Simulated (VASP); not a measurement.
MgO, 2 atoms in the cell. The cell holds a slab with vacuum, 2 atoms: a = 3.302 Å, b = 3.302 Å, c = 28.000 Å, α = 90.00°, β = 90.00°, γ = 120.00°. 

```yaml
Program: VASP 6.6.1
Task: single point
Functional: PBE
Potentials_or_basis: VASP PAW PBE potentials, release 64 (Mg, O)
Cutoff: 520 eV
k_mesh: 9 × 9 × 1
Occupations: gaussian, width 0.02 eV
Spin: no spin polarisation
Dipole_correction: yes
Further_INCAR_settings: ALGO = Normal; EDIFF = 1e-06; NBANDS = 11; NELMDL = -8
```

Potentials or basis: VASP PAW PBE potentials, release 64 (Mg, O).

Command:

```sh
$ cat potpaw_PBE.64/Mg/POTCAR potpaw_PBE.64/O/POTCAR > POTCAR
$ mpirun -np 1 vasp_std > vasp.out
```

Hardware: 1 thread of Intel(R) Xeon(R) Platinum 8259CL CPU @ 2.50GHz (Skylake/Cascade Lake) (shared host).

Q: How long does it take, and how much memory?

A: It took 74 s on 1 thread of Intel(R) Xeon(R) Platinum 8259CL CPU @ 2.50GHz (Skylake/Cascade Lake), with other jobs on the host, peak memory 0.4 GiB. Counts: scf iterations 24, k points 12.
